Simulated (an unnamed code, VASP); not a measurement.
BN: VASP beside the unnamed code

POSCAR

```
BN
1.0
    0.0000000000      1.6983947696      2.0380737236
    1.6983947696      0.0000000000      2.0380737236
    1.6983947696      1.6983947696      0.0000000000
B N
1 1
Direct
    0.0000000000      0.0000000000      0.0000000000
    0.7500000000      0.7500000000      0.7500000000
```

INCAR.step1

```
ALGO = Normal ; EDIFF = 1E-5
ENCUT = 1460 ; GGA = PE
GGA_COMPAT = False ; ISMEAR = 0
LASPH = True ; LCHARG = False
LREAL = False ; LWAVE = True
NBANDS = 11 ; NELM = 120
PREC = Accurate ; SIGMA = 0.05
```

Contents of INCAR.step2:

```
ALGO = Normal ; EDIFF = 1E-6
ENCUT = 1460 ; GGA_COMPAT = False
ISIF = 2 ; ISMEAR = 0
ISTART = 1 ; LASPH = True
LCHARG = True ; LELF = True
LMIXTAU = True ; LREAL = False
LVHAR = True ; LWAVE = False
METAGGA = R2SCAN ; NBANDS = 11
NELM = 120 ; PREC = Accurate
SIGMA = 0.05
```

The input KPOINTS:

```
k-points
0
Gamma
  12 12 12
```

Input for the unnamed code:

```yaml
crystal:
  lattice:
    - [0.0, 1.6983947696, 2.0380737236]
    - [1.6983947696, 0.0, 2.0380737236]
    - [1.6983947696, 1.6983947696, 0.0]
  atoms:
    - { symbol: B, position: [0.0, 0.0, 0.0] }
    - { symbol: "N", position: [0.75, 0.75, 0.75] }
basis:
  ecutwfc: 500
kpoints:
  mp_grid: { grid: [12, 12, 12] }
hamiltonian:
  xc: r2scan
scf:
  occupations: { method: gaussian, width: 0.05 }
output:
  forces: true
  stress: true
  eigenvalues: true
```

Alike in both runs: task single point; functional r2SCAN; k mesh 12 × 12 × 12; occupations gaussian, width 0.05 eV; no spin polarisation.

```csv
,VASP,unnamed code
version,VASP 6.6.1,unnamed code
potentials or method,"VASP PAW PBE potentials, release 64 (B_h, N_h)","scalar-relativistic, plane waves, PAW"
plane-wave cutoff (eV),1460,500
valence electrons in the cell,8,8
```

```csv
,VASP,unnamed code,unnamed code less VASP
gap on the k mesh at the Fermi level (eV),3.28,3.28,+0.007
least direct gap on the mesh (eV),7.60,7.61,+0.010
pressure (GPa),0.3,0.7,+0.41
"traceless stress, the component that is largest in VASP (GPa)",-99.20,-99.04,+0.160
```

VASP's potentials were made for PBE, not for r2SCAN. The functional is the same, so the differences come from potentials, cutoffs and numerics.

Time and hardware:

- unnamed code: 1.8 s of wall time on 1 thread of an Intel Xeon 6975P-C (Granite Rapids), started by `dft run input.yaml --threads 1 --pin off --max-ram 2560MiB --backend cpu --events-out ev --progress --plain --runs-dir out`.

Each run was timed once on a host shared with other jobs, which can slow it. A run may also have computed things that aren't shown. The unnamed code was a development build. These times show the scale of the cost.
